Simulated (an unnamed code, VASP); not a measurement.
# MgS: VASP beside the unnamed code

Contents of INCAR:

```
PREC     = Accurate       # precision mode
ENCUT    = 520            # plane-wave cutoff, eV
EDIFF    = 1E-6           # SCF threshold, eV
ISMEAR   = -1             # smearing method
SIGMA    = 0.02           # smearing width, eV
LREAL    = False          # projectors in reciprocal space
LASPH    = True           # aspherical terms in the spheres
NELM     = 100            # most SCF steps
ALGO     = Normal         # electronic algorithm
ISIF     = 2              # what is computed and relaxed
LWAVE    = False          # write WAVECAR
LCHARG   = False          # write CHGCAR
GGA      = PE             # functional
NBANDS   = 16             # bands
```

File KPOINTS:

```
Automatic mesh
0
Gamma
  12 12 4
```

The input POSCAR:

```
MgS
1.0
    3.8614752238      0.0000000000      0.0000000000
   -1.9307376119      3.3441356398      0.0000000000
    0.0000000000      0.0000000000      6.4542161908
Mg S
2 2
Direct
    0.6666666667      0.3333333333      0.5019370272
    0.3333333333      0.6666666667      1.0019370272
    0.3333333333      0.6666666667      0.3730619728
    0.6666666667      0.3333333333      0.8730619728
```

Input for the unnamed code:

```yaml
crystal:
  lattice:
    - [3.8614752238, 0.0, 0.0]
    - [-1.9307376119, 3.3441356398, 0.0]
    - [0.0, 0.0, 6.4542161908]
  atoms:
    - { symbol: Mg, position: [0.6666666667, 0.3333333333, 0.5019370272] }
    - { symbol: Mg, position: [0.3333333333, 0.6666666667, 1.0019370272] }
    - { symbol: S, position: [0.3333333333, 0.6666666667, 0.3730619728] }
    - { symbol: S, position: [0.6666666667, 0.3333333333, 0.8730619728] }
kpoints:
  mp_grid: { grid: [12, 12, 4] }
  band_path:
    path:
      - [0.0, 0.0, 0.0]
      - [0.5, 0.0, 0.0]
      - [0.3333333333, 0.3333333333, 0.0]
      - [0.0, 0.0, 0.5]
      - [0.5, 0.0, 0.5]
      - [0.3333333333, 0.3333333333, 0.5]
    npoints: 1
hamiltonian:
  xc: pbe
scf:
  occupations: { method: fermi_dirac, width: 0.02 }
  n_extra_bands: 5
output:
  forces: true
  stress: true
  eigenvalues: true
  write_density: true
  write_potential: true
  elf: true
  volumetric_format: npy
```

Change from the starting cell: biaxial_xy strain -4.2%.

Alike in both runs: task single point; functional PBE; k mesh 12 × 12 × 4; occupations fermi-dirac, width 0.02 eV; no spin polarisation.

|  | VASP | unnamed code |
| --- | --- | --- |
| version | VASP 6.6.1 | unnamed code |
| potentials or method | VASP PAW PBE potentials, release 64 (Mg, S) | plane waves, PAW |
| plane-wave cutoff (eV) | 520 | 420 |
| valence electrons in the cell | 16 | 32 |

The unnamed code gave:

- gap on the k mesh at the Fermi level (eV): 3.89
- pressure (GPa): 7.1
- traceless stress, the component that is largest in VASP (GPa): -1.47
- rms of the force components (eV/Å): 0.003

Question: Which values does VASP return?

Answer: gap on the k mesh at the Fermi level (eV): 3.89; pressure (GPa): 6.9; traceless stress, the component that is largest in VASP (GPa): -1.47; rms of the force components (eV/Å): 0.003.

Atom by atom the forces differ by 0.000 eV/Å (rms over components). With one functional, cell and mesh, what is left measures potentials, basis and numerics. VASP's potentials hold 16 valence electrons a cell and the unnamed code's 32, so a difference there can come from the potentials and not from the codes.

How long it took:

|  | VASP | unnamed code |
| --- | --- | --- |
| wall time | not given | 1.6 s |
| run on | 1 core | 4 threads |
| processor | Intel Xeon Platinum 8488C (Sapphire Rapids) | Intel Xeon 6975P-C (Granite Rapids) |
| launch command | `mpirun -np 1 vasp_std > vasp.out` | `dft run input.yaml --threads 4 --pin off --max-ram 4608MiB --backend cpu --events-out ev --progress --plain --runs-dir out` |

Each time is that of a single run on a host shared with other jobs, which can slow it. A time includes anything else that the run computed. The unnamed code was a development build.
